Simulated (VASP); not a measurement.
# CSO in VASP: a series of runs, part 2 of 2

VASP 6.6.1.

## (3) Single point, PBEsol

Input file INCAR:

```
ALGO = Normal ; EDIFF = 1E-7
ENCUT = 520 ; GGA = PS
ISIF = 2 ; ISMEAR = -1
LASPH = True ; LCHARG = True
LELF = True ; LREAL = Auto
LVHAR = True ; LWAVE = False
NBANDS = 120 ; NELM = 80
PREC = Accurate ; SIGMA = 0.05
```

Input file KPOINTS:

```
k-points
0
Gamma
  1 1 1
```

Input file POSCAR:

```
CSO
1.0
    9.2707840000      0.0000000000      0.0000000000
    0.0000000000      9.2707840000      0.0000000000
    0.0000000000      0.0000000000      9.2707840000
O C S
12 12 12
Direct
    0.0531993842      0.3366381959      0.2302502140
    0.7778414425     -0.0446132711      0.3803238216
    0.4205901033      0.1455648195      0.6173372177
    0.6003160035      0.8227243780      0.6232159006
    0.1094405824      1.0638150991      0.3870222842
    0.6630291462      0.7432165392      0.0694008187
    0.3927499551      0.5033662741      0.5402024252
    0.6491360385      0.4573291752      0.7614027034
    0.1029362781      0.1560062234      0.9135365466
    0.5677513358      0.4716753189      0.2967710174
   -0.1244123474      0.6997358584      0.2144694559
    0.6954212287      0.2279526737      0.5100431636
    0.0556263634      0.3792775239      0.3531200813
    0.7889192543      0.0414096586      0.2873435515
    0.4400598698      0.1740305890      0.7396353965
    0.7135966063      0.7803439278      0.6588331688
    0.1485527006      0.9791189181      0.4730344273
    0.5760030651      0.8264133864      0.1109399162
    0.3765161609      0.5467930220      0.6564493359
    0.7470134133      0.4582783937      0.8456458483
    0.1269256192      0.0344415316      0.9245712121
    0.4974552314      0.3694509547      0.2803430648
   -0.0009600051      0.6926490791      0.2400120637
    0.7572390857      0.1798876988      0.6115124676
    0.0385404298      0.4095662244      0.5203443420
    0.8075692412      0.1528026109      0.1577320753
    0.4756124185      0.1900702249      0.9009270413
    0.8672405699      0.7146644771      0.6769977598
    0.1991633070      0.8579964758      0.5688947127
    0.4575988395      0.9313128210      0.1683784241
    0.3434876705      0.5735329396      0.8179890719
    0.8649969625      0.4712007097      0.9670487415
    0.1601806277     -0.1309490114      0.9451304226
    0.3987796501      0.2400336369      0.2749929240
    0.1614750166      0.7108999627      0.2954982017
    0.8204591974      0.1158585941      0.7504543305
```

Potentials or basis: VASP PAW PBE potentials, release 64 (O, C, S).

Command:

```console
cat potpaw_PBE.64/O/POTCAR potpaw_PBE.64/C/POTCAR potpaw_PBE.64/S/POTCAR > POTCAR
mpirun -np 1 vasp_gam > vasp.out
```

OUTCAR:

```text
EDIFF = 1E-7
   ENCUT = 520
   GGA = PS
   ISIF = 2
   ISMEAR = -1
   LASPH = True
   LREAL = Auto
   NELM = 80
   PREC = Accurate

 ion  position               nearest neighbor table
   1  0.053  0.337  0.230-  13 1.21
   2  0.778  0.955  0.380-  14 1.18
   3  0.421  0.146  0.617-  15 1.18
   4  0.600  0.823  0.623-  16 1.17
   5  0.109  0.064  0.387-  17 1.18
   6  0.663  0.743  0.069-  18 1.18
   7  0.393  0.503  0.540-  19 1.16
   8  0.649  0.457  0.761-  20 1.20
[... 381 lines left out ...]
  Total        4.0252745     10.9448479      1.2008412      1.6247956     -0.2887600     -0.4806884
  in kB        8.0938789     22.0075109      2.4146087      3.2670811     -0.5806284     -0.9665511
  external PRESSURE =      10.8386662 kB  Pullay stress =       0.0000000 kB

 VOLUME and BASIS-vectors are now :
 -----------------------------------------------------------------------------
  energy-cutoff  :      520.00
  volume of cell :      796.80
      direct lattice vectors                 reciprocal lattice vectors
     9.270784000  0.000000000  0.000000000     0.107865743  0.000000000  0.000000000
     0.000000000  9.270784000  0.000000000     0.000000000  0.107865743  0.000000000
     0.000000000  0.000000000  9.270784000     0.000000000  0.000000000  0.107865743

 POSITION                                       TOTAL-FORCE (eV/Angst)
 -----------------------------------------------------------------------------------
      0.49320      3.12090      2.13460         0.459922      1.547699      2.548590
      7.21120      8.85718      3.52590         0.091533      0.510475     -0.408278
      3.89920      1.34950      5.72320        -0.318283      0.405027      0.303911
      5.56540      7.62730      5.77770        -0.617633      0.362057      0.424563
      1.01460      0.59162      3.58800        -0.057409      0.293992      0.120947
      6.14680      6.89020      0.64340        -0.879541      0.762791     -0.151143
[... 28 lines left out ...]
      1.49700      6.59060      2.73950        -1.513816     -0.925292     -1.432170
      7.60630      1.07410      6.95730         0.685774     -0.409423      0.631368
 -----------------------------------------------------------------------------------
    total drift:                               -0.019464      0.001479     -0.041205

  FREE ENERGIE OF THE ION-ELECTRON SYSTEM (eV)
  ---------------------------------------------------
  free  energy   TOTEN  =      -244.6587767933 eV

  energy  without entropy=     -244.6587767933  energy(sigma->0) =     -244.65877679
```

OSZICAR:

```text
N       E                     dE             d eps       ncg     rms          rms(c)
DAV:   1     0.172718725636E+04    0.17272E+04   -0.10111E+05   248   0.147E+03
DAV:   2    -0.522553316887E+02   -0.17794E+04   -0.17149E+04   296   0.323E+02
DAV:   3    -0.253133162271E+03   -0.20088E+03   -0.19857E+03   288   0.114E+02
[... 13 lines left out ...]
DAV:  17    -0.244658777276E+03   -0.26835E-05   -0.19080E-05   304   0.145E-02    0.147E-02
DAV:  18    -0.244658777123E+03    0.15254E-06   -0.25098E-06   296   0.510E-03    0.847E-03
DAV:  19    -0.244658776825E+03    0.29831E-06   -0.46708E-07   264   0.356E-03    0.602E-03
DAV:  20    -0.244658776711E+03    0.11411E-06   -0.76003E-07   288   0.336E-03    0.294E-03
DAV:  21    -0.244658776793E+03   -0.82357E-07   -0.17873E-07   200   0.131E-03
   1 F= -.24465878E+03 E0= -.24465878E+03  d E =-.323866E-10
```

stdout:

```text
POSCAR found type information on POSCAR O C S
 POSCAR found :  3 types and      36 ions
 scaLAPACK will be used
 -----------------------------------------------------------------------------
|                                                                             |
|                                                                             |
|     You enforced a specific xc type in the INCAR file but a different       |
|     I HOPE YOU KNOW WHAT YOU ARE DOING!                                     |
|                                                                             |
 -----------------------------------------------------------------------------

 LDA part: xc-table for (Slater+PW92), standard interpolation
 POSCAR, INCAR and KPOINTS ok, starting setup
 FFT: planning ... GRIDC
 FFT: planning ... GRID_SOFT
 FFT: planning ... GRID
 WAVECAR not read
 entering main loop
```

Run time: 2.7 min. Hardware: 1 thread of Intel Xeon Platinum 8375C at 2.90GHz (Ice Lake), shared host; peak memory 0.7 GiB.

Results:

```
Free energy            : -244.6588 eV
Pressure               : 1.1 GPa
Largest force          : 3.017 eV/Å
Band gap on the k mesh : 3.77 eV
```

Forces in eV/Å, atoms in the order of the input:
```
O    0.460  1.548  2.549
O    0.092  0.510 -0.408
O   -0.318  0.405  0.304
O   -0.618  0.362  0.425
O   -0.057  0.294  0.121
O   -0.880  0.763 -0.151
O    0.373  0.211 -1.314
O    1.813 -0.223  1.142
O   -0.335  2.015 -0.273
O    1.071  1.178 -0.278
O    0.197 -0.529 -0.032
O    1.032 -0.286  0.886
C   -0.698 -1.455 -1.193
C    0.170  0.437 -0.965
C    0.089 -0.868 -1.027
C    0.614 -0.545 -0.868
C   -0.630  1.454 -1.615
C    0.181 -0.720 -0.114
C   -0.490 -0.666  0.953
C   -1.053  0.395 -0.197
C    0.563 -2.776  0.532
C    0.518  0.981  0.483
C    1.752  0.951  1.022
C   -1.550  0.759 -1.644
S    0.316 -0.021 -1.192
S   -0.338 -1.104  1.207
S   -0.062  0.370  0.899
S    0.024  0.349  0.295
S    0.890 -1.311  2.193
S    0.240 -0.321 -0.069
S   -0.122  0.557  0.493
S   -0.611 -0.403 -0.888
S   -0.259  0.864 -0.166
S   -1.544 -1.839 -0.306
S   -1.514 -0.925 -1.432
S    0.686 -0.409  0.631
```

Stress tensor (GPa, compression positive):
```
 0.81  0.33 -0.10
 0.33  2.20 -0.06
-0.10 -0.06  0.24
```

Levels at points of the mesh, in eV from the valence-band top:
| k point | band 93 | band 94 | band 95 | band 96 | band 97 | band 98 | band 99 | band 100 |
| --- | --- | --- | --- | --- | --- | --- | --- | --- |
| (0.00, 0.00, 0.00) | -0.45 | -0.40 | -0.34 | 0.00 | 3.77 | 3.89 | 3.96 | 3.99 |

Caveat: the k points lie up to 0.68 Å⁻¹ apart; the PAW data sets were made with another functional, which shifts forces and pressure a little.
